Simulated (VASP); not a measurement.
Here is a VASP 6.6.1 calculation.

The input INCAR:

```
SYSTEM = TaIn4
PREC     = Accurate       ! precision mode
ENCUT    = 500            ! plane-wave cutoff, eV
EDIFF    = 1E-6           ! SCF threshold, eV
ISMEAR   = 0              ! smearing method
SIGMA    = 0.1            ! smearing width, eV
LREAL    = .False.        ! projectors in reciprocal space
LASPH    = .True.         ! aspherical terms in the spheres
NELM     = 120            ! most SCF steps
ALGO     = Normal         ! electronic algorithm
ISIF     = 2              ! what is computed and relaxed
LWAVE    = .False.        ! write WAVECAR
LCHARG   = .False.        ! write CHGCAR
GGA      = PE             ! functional
NBANDS   = 40             ! bands
GGA_COMPAT= .False.
```

KPOINTS

```
Automatic mesh
0
Gamma
  4 4 4
  0 0 0
```

Contents of POSCAR:

```
TaIn4
1.0
   -3.2839144617      3.2839144617      3.2839144617
    3.2839144617     -3.2839144617      3.2839144617
    3.2839144617      3.2839144617     -3.2839144617
Ta In
1 4
Direct
    0.0000000000      0.0000000000      0.0000000000
    0.0000000000      0.5000000000      0.0000000000
    0.5000000000      0.0000000000      0.0000000000
    0.0000000000      0.0000000000      0.5000000000
    0.5000000000      0.5000000000      0.5000000000
```

Potentials or basis: VASP PAW PBE potentials, release 64 (Ta_pv, In_d).

The run is started by

```console
$ cat potpaw_PBE.64/Ta_pv/POTCAR potpaw_PBE.64/In_d/POTCAR > POTCAR
$ mpirun -np 1 vasp_std > vasp.out
```

Task: Predict the pressure.

Result: -0.2 GPa.

Task: Predict the band gap on the k mesh.

Result: Zero (an odd number of electrons rules out a gap without spin polarisation).

Caveat: spin-orbit coupling is left out, which moves the levels of the heavy elements.

Timing: the PBE single point behind this (5 atoms in its input) took 51 s on one MPI rank of Intel Xeon (Emerald Rapids). The host was shared with other jobs, which can slow a run.
